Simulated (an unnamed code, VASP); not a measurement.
# One calculation of InP, two programs

```xyz
2
Lattice="0.0000 2.9305 2.9305 2.9305 0.0000 2.9305 2.9305 2.9305 0.0000" Properties=species:S:1:pos:R:3 pbc="T T T"
In    0.0000    0.0000    0.0000
P     4.3957    4.3957    4.3957
```

Alike in both runs: task relaxation of cell and atoms; functional PBEsol; k mesh 14 × 14 × 14; occupations fermi-dirac, width 0.1 eV; no spin polarisation.

|  | VASP | unnamed code |
| --- | --- | --- |
| version | VASP 6.6.1 | unnamed code |
| potentials or method | VASP PAW PBE potentials, release 64 (In_d, P) | PAW with the unnamed code's default frozen-core files, scalar-relativistic |
| plane-wave cutoff (eV) | 600 | 420 |
| valence electrons in the cell | 18 | 18 |

```tsv
	VASP	unnamed code	unnamed code less VASP
relaxed volume (Å³/atom)	25.40	25.39	-0.006
relaxed length of the cell vector where the two differ most in proportion (Å)	4.157	4.157	-0.0003
```

VASP's potentials were made for PBE, not for PBEsol.

How long it took:

|  | VASP | unnamed code |
| --- | --- | --- |
| wall time | not given | 29 s |
| run on | 1 core | 1 thread |
| processor | Intel Xeon 6975P-C (Granite Rapids) | Arm Neoverse V1 |
| launch command | `mpirun -np 1 vasp_std > vasp.out` | `dft run input.yaml --threads 1 --pin off --max-ram 2560MiB --backend cpu --events-out ev --progress --plain --runs-dir out` |

Each time is that of a single run on a host shared with other jobs, which can slow it. The unnamed code's time covers its whole relaxation, of 4 steps. The unnamed code was a development build.
